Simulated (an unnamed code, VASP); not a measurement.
**Two plane-wave programs on Mg5CdTe6**

```
Mg Cd Te
1.0
     4.60694    0.00000    0.00000
     0.00000    4.60694    0.00000
     0.00000    0.00000   19.51648
Mg Cd Te
5 1 6
Direct
  0.00000 0.00000 0.83180
  0.50000 0.50000 0.66601
  0.00000 0.00000 0.50000
  0.50000 0.50000 0.33399
  0.00000 0.00000 0.16820
  0.50000 0.50000 0.00000
  0.50000 0.00000 0.58301
  0.00000 0.50000 0.41699
  0.50000 0.00000 0.25099
  0.00000 0.50000 0.08608
  0.50000 0.00000 0.91392
  0.00000 0.50000 0.74901
```

Alike in both runs: functional PBE; k mesh 4 × 4 × 1; occupations gaussian, width 0.1 eV; no spin polarisation.

The unnamed code relaxed the structure, and its values are those at the end. VASP's run is a single point on that final structure, the one shown.

```csv
,VASP,unnamed code
version,VASP 6.6.1,unnamed code
potentials or method,"VASP PAW PBE potentials, release 64 (Mg, Cd, Te)","scalar-relativistic, plane waves, PAW"
plane-wave cutoff (eV),520,420
valence electrons in the cell,58,166
```

The unnamed code gave:

```
gap on the k mesh at the Fermi level (eV) : 1.93
least direct gap on the mesh (eV)         : 1.93
pressure (GPa)                            : 0.3
rms of the force components (eV/Å)        : 0.005
```

Question: Estimate VASP's values.

Answer: gap on the k mesh at the Fermi level (eV): 1.92; least direct gap on the mesh (eV): 1.92; pressure (GPa): 0.3; rms of the force components (eV/Å): 0.009.

VASP's potentials hold 58 valence electrons a cell and the unnamed code's 166, so a difference there can come from the potentials and not from the codes.

Spin-orbit coupling is off throughout.

Cost of the runs:

- unnamed code: 174 s of wall time on 1 thread of an Intel Xeon at 2.5 GHz (Skylake/Cascade Lake), started by `dft run input.yaml --threads 1 --pin off --max-ram 2560MiB --backend cpu --events-out ev --progress --plain --runs-dir out`.

Each time is that of a single run on a shared host, so it is rough. The unnamed code's time covers its whole relaxation, of 5 steps. The unnamed code was a development build.
